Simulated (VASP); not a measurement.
# K (P6_3/mmc) in VASP: relaxation of cell and atoms with PBE

Aim: the relaxation of cell and atoms of K with PBE.

Everything below comes from runs of VASP 6.6.1. Logs are shortened: lines on timing, memory, paths and dates and some standing lists are left out, and cuts for length are marked.

**1. The cell of the first run**

Symmetry: P6_3/mmc, No. 194, hexagonal system. Conventional cell: a = 5.517 Å, b = 5.517 Å, c = 7.834 Å, α = 90.00°, β = 90.00°, γ = 120.00°. K (site symmetry -3m) has 8 K at 3.74 to 3.92 Å within 4.9 Å. Within 5.1 Å of K (site symmetry -6m2) lie 12 K at 3.74 to 5.05 Å.

This isn't the form of K at room conditions, which is bcc.

**2. Relaxation of cell and atoms, PBE, target pressure 2.5 GPa, at which the enthalpy is minimised**

INCAR

```
  ALGO = Normal
  EDIFF = 1E-7
  EDIFFG = -0.005
  ENCUT = 600
  GGA = PE
  IBRION = 2
  ISIF = 3
  ISMEAR = -1
  LASPH = T
  LCHARG = F
  LREAL = F
  LWAVE = F
  NELM = 60
  NSW = 60
  PREC = Accurate
  PSTRESS = 25.0
  SIGMA = 0.05
```

KPOINTS

```
k-points
0
Gamma
  7 7 4
```

POSCAR

```
K
1.0
    5.5167671759      0.0000000000      0.0000000000
   -2.7583835880      4.7776605211      0.0000000000
    0.0000000000      0.0000000000      7.8338093898
K
4
Direct
    0.0000000000      0.0000000000      0.0000000000
    0.0000000000      0.0000000000      0.5000000000
    0.3333333333      0.6666666667      0.2500000000
    0.6666666667      0.3333333333      0.7500000000
```

Potentials or basis: VASP PAW PBE potentials, release 64 (K_sv).

On the command line:

```sh
cat potpaw_PBE.64/K_sv/POTCAR > POTCAR
mpirun -np 1 vasp_std > vasp.out
```

OUTCAR:

```text
EDIFF = 1E-7
   EDIFFG = -0.005
   ENCUT = 600
   GGA = PE
   IBRION = 2
   ISIF = 3
   ISMEAR = -1
   LASPH = T
   LREAL = F
   NELM = 60
   NSW = 60
   PREC = Accurate
   PSTRESS = 25.0

 ion  position               nearest neighbor table
   1  0.000  0.000  0.000-   3 3.74   4 3.74   4 3.74   3 3.74   4 3.74   3 3.74
   2  0.000  0.000  0.500-   3 3.74   4 3.74   4 3.74   3 3.74   4 3.74   3 3.74
   3  0.333  0.667  0.250-   1 3.74   2 3.74   1 3.74   2 3.74   1 3.74   2 3.74
   4  0.667  0.333  0.750-   1 3.74   2 3.74   1 3.74   2 3.74   1 3.74   2 3.74

  LATTYP: Found a hexagonal cell.
 ALAT       =     5.5167671759
 C/A-ratio  =     1.4200000000

  Lattice vectors:

 A1 = (   5.5167671759,   0.0000000000,   0.0000000000)
 A2 = (  -2.7583835880,   4.7776605211,   0.0000000000)
 A3 = (   0.0000000000,   0.0000000000,   7.8338093898)

Analysis of symmetry for initial positions (statically):
=====================================================================
 Subroutine PRICEL returns:
 Original cell was already a primitive cell.

 Routine SETGRP: Setting up the symmetry group for a
 hexagonal supercell.

 Subroutine GETGRP returns: Found 24 space group operations
 (whereof 12 operations were pure point group operations)
 out of a pool of 24 trial point group operations.

The static configuration has the point symmetry D_3d.
 The point group associated with its full space group is D_6h.

Analysis of symmetry for dynamics (positions and initial velocities):
=====================================================================
 Subroutine PRICEL returns:
 Original cell was already a primitive cell.

 Routine SETGRP: Setting up the symmetry group for a
 hexagonal supercell.

 Subroutine GETGRP returns: Found 24 space group operations
 (whereof 12 operations were pure point group operations)
 out of a pool of 24 trial point group operations.

The dynamic configuration has the point symmetry D_3d.
 The point group associated with its full space group is D_6h.

 Subroutine INISYM returns: Found 24 space group operations
 (whereof 12 operations are pure point group operations),
 and found     1 'primitive' translations

----------------------------------------------------------------------------------------

                                     Primitive cell

  volume of cell :     206.4776

  direct lattice vectors                    reciprocal lattice vectors
     5.516767176  0.000000000  0.000000000     0.181265580  0.104653731  0.000000000
    -2.758383588  4.777660521  0.000000000     0.000000000  0.209307462  0.000000000
     0.000000000  0.000000000  7.833809390     0.000000000  0.000000000  0.127651817

  length of vectors
     5.516767176  5.516767176  7.833809390     0.209307462  0.209307462  0.127651817

  position of ions in fractional coordinates (direct lattice)
     0.000000000  0.000000000  0.000000000
     0.000000000  0.000000000  0.500000000
     0.333333333  0.666666667  0.250000000
     0.666666667  0.333333333  0.750000000

  ion indices of the primitive-cell ions
   primitive index   ion index
                 1           1
                 2           2
                 3           3
                 4           4

----------------------------------------------------------------------------------------

 KPOINTS: k-points

Automatic generation of k-mesh.
 Grid dimensions read from file:
 generate k-points for:    7    7    4

 Generating k-lattice:

  Cartesian coordinates                     Fractional coordinates (reciprocal lattice)
     0.025895083  0.014950533  0.000000000     0.142857143  0.000000000  0.000000000
     0.000000000  0.029901066  0.000000000     0.000000000  0.142857143  0.000000000
     0.000000000  0.000000000  0.031912954     0.000000000  0.000000000  0.250000000

  Length of vectors
     0.029901066  0.029901066  0.031912954

  Shift w.r.t. Gamma in fractional coordinates (k-lattice)
     0.000000000  0.000000000  0.000000000

 Subroutine IBZKPT returns following result:
 ===========================================

 Found     24 irreducible k-points:

 Following reciprocal coordinates:
            Coordinates               Weight
  0.000000  0.000000  0.000000      1.000000
  0.142857 -0.000000  0.000000      6.000000
  0.285714 -0.000000  0.000000      6.000000
  0.428571 -0.000000  0.000000      6.000000
  0.142857  0.142857  0.000000      6.000000
  0.285714  0.142857  0.000000     12.000000
[... 16 lines left out ...]
  0.428571  0.142857  0.500000      6.000000
  0.285714  0.285714  0.500000      6.000000
   k-points           NKPTS =     24   k-points in BZ     NKDIM =     24   number of bands    NBANDS=     22
   number of dos      NEDOS =    301   number of ions     NIONS =      4
   total plane-waves  NPLWV = 147456
   dimension x,y,z NGX =    48 NGY =   48 NGZ =   64
   dimension x,y,z NGXF=    96 NGYF=   96 NGZF=  128
   ions per type =               4
   NGX,Y,Z   is equivalent  to a cutoff of  14.46, 14.46, 13.58 a.u.
   NGXF,Y,Z  is equivalent  to a cutoff of  28.93, 28.93, 27.16 a.u.
 SYSTEM =  unknown system
   PREC   = accura    normal or accurate (medium, high low for compatibility)
   ISTART =      0    job   : 0-new  1-cont  2-samecut
   ICHARG =      2    charge: 1-file 2-atom 10-const
   ISPIN  =      1    spin polarized calculation?
   LNONCOLLINEAR =      F non collinear calculations
   LSORBIT =      F    spin-orbit coupling
   LASPH  =      T    aspherical Exc in radial PAW
   ENCUT  =  600.0 eV  44.10 Ry    6.64 a.u.  11.02 11.02 15.65*2*pi/ulx,y,z
   NELM   =     60;   NELMIN=  2; NELMDL= -5     # of ELM steps
   EDIFF  = 0.1E-06   stopping-criterion for ELM
   LREAL  =      F    real-space projection
   EDIFFG = -.5E-02   stopping-criterion for IOM
   NSW    =     60    number of steps for IOM
   IBRION =      2    ionic relax: 0-MD 1-quasi-New 2-CG
   NFREE  =      1    steps in history (QN), initial steepest desc. (CG)
   ISIF   =      3    stress and relaxation
   ISYM   =      2    0-nonsym 1-usesym 2-fastsym
   POTIM  = 0.5000    time-step for ionic-motion
   TEBEG  =    0.0;   TEEND  =   0.0 temperature during run
   PSTRESS=   25.0 pullay stress
   NELECT =      36.0000    total number of electrons
   NUPDOWN=      -1.0000    fix difference up-down
   EMIN   =  10.00;   EMAX   =-10.00  energy-range for DOS
   EFERMI =   0.00;   METHOD = LEGACY
   ISMEAR =    -1;   SIGMA  =   0.05  broadening in eV -4-tet -1-fermi 0-gaus
   EFERMI_NEDOS =   21; number of points for ismear=-14 and -15
   IALGO  =     38    algorithm
   IMIX   =      4    mixing-type and parameters
     AMIX     =   0.40;   BMIX     =  1.00
     AMIX_MAG =   1.60;   BMIX_MAG =  1.00
  volume/ion in A,a.u.               =      51.62       348.34
  Fermi-wavevector in a.u.,A,eV,Ry     =   0.914572  1.728291 11.380490  0.836442
  Thomas-Fermi vector in A             =   2.039214
   LORBIT       =      0    0 simple, 1 ext, 2 COOP (PROOUT), +10 PAW based schemes
   GGA     = PE    functional components
   LHFCALC =     F    Hartree Fock is set to
   AEXX    =    0.0000 exact exchange contribution
   IVDW    =     0    specifies the selected vdW correction
   LEPSILON=     F    determine dielectric tensor
   LRPA    =     F    only Hartree local field effects (RPA)
 conjugate gradient relaxation of ions
 non-spin polarized calculation
  energy-cutoff  :      600.00
  volume of cell :      206.48
 maximum number of plane-waves:      6919
 NGX is ok and might be reduce to    48

--------------------------------------- Ionic step        1  -------------------------------------------

 number of electron      36.0000003 magnetization

 Free energy of the ion-electron system (eV)
  ---------------------------------------------------
  ext. energy  EPLUGINS =         0.00000000
  ---------------------------------------------------
  free energy    TOTEN  =        -2.87300970 eV

  energy without entropy =       -2.84810842  energy(sigma->0) =       -2.86055906

------------------------ aborting loop because EDIFF is reached ----------------------------------------

  FORCE on cell =-STRESS in cart. coord.  units (eV):
  Direction    XX          YY          ZZ          XY          YZ          ZX
  --------------------------------------------------------------------------------------
  -------------------------------------------------------------------------------------
  Total        3.4823177      3.4823177      4.5462570     -0.0000000      0.0000000      0.0000000
  in kB       27.0212866     27.0212866     35.2769983     -0.0000000      0.0000000      0.0000000
  external PRESSURE =       4.7731905 kB  Pullay stress =      25.0000000 kB

 VOLUME and BASIS-vectors are now :
 -----------------------------------------------------------------------------
  energy-cutoff  :      600.00
  volume of cell :      206.48
      direct lattice vectors                 reciprocal lattice vectors
     5.516767176  0.000000000  0.000000000     0.181265580  0.104653731  0.000000000
    -2.758383588  4.777660521  0.000000000     0.000000000  0.209307462  0.000000000
     0.000000000  0.000000000  7.833809390     0.000000000  0.000000000  0.127651817
[... 81 lines left out ...]
 POSITION                                       TOTAL-FORCE (eV/Angst)
 -----------------------------------------------------------------------------------
      0.00000      0.00000     -0.00000        -0.000000      0.000000     -0.000000
      0.00000      0.00000      4.13002        -0.000000      0.000000     -0.000000
     -0.00000      3.21919      2.06501        -0.000000     -0.000000      0.000000
      2.78790      1.60960      6.19502         0.000000      0.000000     -0.000000
 -----------------------------------------------------------------------------------
    total drift:                                0.000000     -0.000000     -0.000000

  FREE ENERGIE OF THE ION-ELECTRON SYSTEM (eV)
  ---------------------------------------------------
  free  energy   TOTEN  =        -3.1592641228 eV

  energy  without entropy=       -3.1374429263  energy(sigma->0) =       -3.14835352

  enthalpy is  TOTEN    =         0.3109510590 eV   P V=        3.4702151818

[... ionic steps 4 to 20 ...]

--------------------------------------- Ionic step       21  -------------------------------------------

 number of electron      36.0000017 magnetization

------------------------ aborting loop because EDIFF is reached ----------------------------------------

  FORCE on cell =-STRESS in cart. coord.  units (eV):
  Direction    XX          YY          ZZ          XY          YZ          ZX
  --------------------------------------------------------------------------------------
  -------------------------------------------------------------------------------------
  Total        3.1845886      3.1845886      3.1485371     -0.0000000     -0.0000000      0.0000000
  in kB       24.8901040     24.8901040     24.6083329     -0.0000000     -0.0000000      0.0000000
  external PRESSURE =      -0.2038197 kB  Pullay stress =      25.0000000 kB

 VOLUME and BASIS-vectors are now :
 -----------------------------------------------------------------------------
  energy-cutoff  :      600.00
  volume of cell :      204.99
      direct lattice vectors                 reciprocal lattice vectors
     4.177080074 -0.000000000  0.000000000     0.239401683  0.138218626 -0.000000000
    -2.088540037  3.617457458 -0.000000000     0.000000000  0.276437252  0.000000000
     0.000000000 -0.000000000 13.566286277    -0.000000000  0.000000000  0.073712140
[... 50 lines left out ...]
  FREE ENERGIE OF THE ION-ELECTRON SYSTEM (eV)
  ---------------------------------------------------
  free  energy   TOTEN  =        -3.6268406143 eV

  energy  without entropy=       -3.6105513788  energy(sigma->0) =       -3.61869600

  enthalpy is  TOTEN    =        -0.4295126191 eV   P V=        3.1973279953

--------------------------------------- Ionic step       23  -------------------------------------------

 number of electron      36.0000015 magnetization

 Free energy of the ion-electron system (eV)
  ---------------------------------------------------
  ext. energy  EPLUGINS =         0.00000000
  ---------------------------------------------------
  free energy    TOTEN  =        -3.62289929 eV

  energy without entropy =       -3.60659852  energy(sigma->0) =       -3.61474891

 E-fermi :   0.9243     XC(G=0):  -6.6131

 val. band max:        0.8224524315   @ k =   0.1429   0.1429   0.5000
 cond. band min:       0.9692635015   @ k =   0.1429  -0.0000   0.2500
 fundamental gap:      0.1468110700
 Fermi energy:         0.9243389094

 k-point     1 :       0.0000    0.0000    0.0000
  band No.  band energies     occupation
      1     -31.1542      2.00000
      2     -31.1442      2.00000
      3     -31.1438      2.00000
      4     -31.1336      2.00000
      5     -14.7777      2.00000
      6     -14.6645      2.00000
[... 14 lines left out ...]
     21       1.6663      0.00000
     22       3.8269      0.00000
[... 595 lines left out ...]
 POSITION                                       TOTAL-FORCE (eV/Angst)
 -----------------------------------------------------------------------------------
      0.00000      0.00000      0.00000         0.000000     -0.000000      0.000000
      0.00000     -0.00000      6.77596         0.000000      0.000000      0.000000
     -0.00000      2.41092      3.38798        -0.000000      0.000000      0.000000
      2.08792      1.20546     10.16394         0.000000     -0.000000     -0.000000
 -----------------------------------------------------------------------------------
    total drift:                                0.000000     -0.000000     -0.000000

  FREE ENERGIE OF THE ION-ELECTRON SYSTEM (eV)
  ---------------------------------------------------
  free  energy   TOTEN  =        -3.6228992946 eV

  energy  without entropy=       -3.6065985171  energy(sigma->0) =       -3.61474891

  enthalpy is  TOTEN    =        -0.4295337181 eV   P V=        3.1933655765

 reached required accuracy - stopping structural energy minimisation
```

It took 26 min on 1 thread of AMD EPYC 9R45 (Zen 5), shared host; peak memory 0.44 GiB.

What came out:

- Free energy: -3.6229 eV
- Relaxed volume: 51.16 Å³/atom
- Relaxed cell: a = 4.176 Å, b = 4.176 Å, c = 13.552 Å, α = 90.00°, β = 90.00°, γ = 120.00°
- Space group after relaxing (to 0.1 Å): P6_3/mmc (No. 194)
- Energy change on relaxing (the run minimises the enthalpy): -187.5 meV/atom
- Ionic steps: 23
- Pressure after relaxing: 2.5 GPa
- Band gap on the k mesh: zero (bands 18 and 19 overlap by 2.52 eV)

The path:
```tsv
step	energy change (eV)	largest force (eV/Å)	pressure (GPa)	volume (Å³)
1	0.0000	0.0000	2.98	206.48
2	-0.0914	0.0000	2.73	211.10
3	-0.2863	0.0000	2.20	222.40
4	-0.3064	0.0000	2.18	222.38
5	-0.3625	0.0000	2.15	221.63
6	-0.4415	0.0000	2.22	217.26
7	-0.4854	0.0000	3.01	198.59
8	3.3497	0.0000	10.44	134.97
9	-0.4534	0.0000	3.37	192.84
10	0.2497	0.0000	5.72	167.32
11	-0.3129	0.0000	4.06	183.48
12	-0.1454	0.0000	4.66	176.99
13	-0.2097	0.0000	4.45	179.17
14	-0.2281	0.0000	4.38	179.87
15	-0.2559	0.0000	4.23	181.31
16	-0.2791	0.0000	4.15	182.16
17	-0.3465	0.0000	3.92	184.72
18	-0.4709	0.0000	3.49	189.91
19	-0.6815	0.0000	2.75	200.51
20	-0.7476	0.0000	2.51	204.51
21	-0.7551	0.0000	2.48	204.99
22	-0.7538	0.0000	2.48	204.91
23	-0.7499	0.0000	2.50	204.65
```

Final structure:
```
K
1.0
     4.17584    0.00000    0.00000
    -2.08792    3.61638    0.00000
     0.00000    0.00000   13.55193
K
4
Direct
  0.00000 0.00000 0.00000
  0.00000 0.00000 0.50000
  0.33333 0.66667 0.25000
  0.66667 0.33333 0.75000
```

Levels at points of the mesh, in eV from the Fermi level:
| k point | band 16 | band 17 | band 18 | band 19 | band 20 | band 21 |
| --- | --- | --- | --- | --- | --- | --- |
| (0.00, 0.00, 0.00) | -15.47 | -2.77 | -1.81 | -1.81 | 0.23 | 0.74 |
| (0.00, 0.00, 0.50) | -15.48 | -2.52 | -2.52 | -0.77 | -0.77 | 1.75 |

Caveat: the cell is relaxed towards a set pressure, so the run minimises the enthalpy, not the energy; a cell axis changed by over 15 % at a fixed basis, so the end point is rough.

The gap in the log of VASP goes by the Fermi energy; the results here count the filled bands.